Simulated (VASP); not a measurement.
Runs of VASP 6.6.1 on SrCl2. The structure is that of space group Fm-3m (No. 225), or close to it. The cells are those of the table. 

```csv
spin,cell,k mesh,smearing,gap on the mesh (eV),pressure (GPa),moment (μB)
off,"a = 4.929 Å, angles 60.0°, 3 atoms","4 × 4 × 4, shifted",gaussian 0.1 eV,(a),1.2,-
"collinear, zero start","a = 4.929 Å, angles 60.0°, 3 atoms","2 × 4 × 1, shifted",gaussian 0.1 eV,6.13,1.1,0.00
off,"a = 5.104 Å, angles 60.0°, 3 atoms",4 × 4 × 4,gaussian 0.1 eV,4.95,-2.1,-
collinear,"a = 4.929 Å, angles 60.0°, 3 atoms",4 × 4 × 4,fermi-dirac 0.025852 eV,5.35,1.2,0.00
off,"a = 4.929 Å, angles 60.0°, 3 atoms",2 × 5 × 2,gaussian 0.01 eV,5.34,1.2,-
off,"a = 4.856 Å, angles 60.0°, 3 atoms",4 × 4 × 2,gaussian 0.054 eV,(b),3.1,-
"non-collinear, zero start, SOC","a = 4.929 Å, angles 60.0°, 3 atoms",3 × 3 × 3,gaussian 0.1 eV,-,1.2,0.00
off,"a = 5.104 Å, angles 60.0°, 3 atoms",4 × 4 × 4,fermi-dirac 0.25852 eV,4.95,-2.1,-
```

Alike in all rows: task single point; level PBE; potentials or basis VASP PAW PBE potentials, release 64 (Sr_sv, Cl); cutoff (eV) 500.

Task: Estimate the missing entries.

Result: (a) 5.82; (b) 5.48.

Caveats: some runs use coarse meshes; a shifted mesh leaves out Γ, where band edges can lie (at least some runs); so wide a smearing shifts energies and pressures (at least some runs).

A k mesh can miss the band edges, and rows without SOC leave out spin-orbit coupling on Sr.

Wall-clock times with 3 atoms in the input: PBE single point (7 runs), 32 s to 4.3 min each; PBE single point with spin-orbit coupling, 98 s. They ran on one MPI rank of Intel Xeon 8259CL. Launch command of the longest: `mpirun -np 1 vasp_std > vasp.out`. Each time covers all that its run computed. The hosts were shared, so the times are rough.
